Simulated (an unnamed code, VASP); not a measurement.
## Two plane-wave programs on Eu

```xyz
1
Lattice="-2.2109 2.2109 2.3030 2.2109 -2.2109 2.3030 2.2109 2.2109 -2.3030" Properties=species:S:1:pos:R:3 pbc="T T T"
Eu    0.0000    0.0000    0.0000
```

Alike in both runs: functional PBE; k mesh 7 × 7 × 7; occupations fermi-dirac, width 0.05 eV; collinear spin.

|  | VASP | unnamed code |
| --- | --- | --- |
| version | VASP 6.6.1 | unnamed code |
| potentials or method | VASP PAW PBE potentials, release 64 (Eu) | unnamed-code PAW |
| plane-wave cutoff (eV) | 520 | 420 |
| valence electrons in the cell | 17 | 17 |
| task | single point | band structure |

|  | VASP | unnamed code | unnamed code less VASP |
| --- | --- | --- | --- |
| gap on the k mesh at the Fermi level (eV) | none | none | - |
| pressure (GPa) | -1.0 | -0.7 | +0.29 |
| traceless stress, the component that is largest in VASP (GPa) | 0.07 | 0.06 | -0.008 |
| net moment per atom (μB) | 7.39 | 7.41 | +0.013 |
| size of the moment on the site where the two differ most (μB) | 6.70 | 7.10 | +0.395 |

Site moments also hang on the region over which each program counts them. A gap of «none» marks a metal or a gap that the smearing closes.

Spin-orbit coupling is off throughout.

Time and hardware:

- unnamed code: 2.6 s of wall time on 2 threads of an AMD EPYC 9R45 (Zen 5), started by `dft run input.yaml --threads 2 --pin off --max-ram 5632MiB --backend cpu --events-out ev --progress --plain --runs-dir out`.

Each run was timed once on a shared host, so it is rough. A run may also have computed things that aren't shown. The unnamed code was a development build. These times show the scale of the cost.
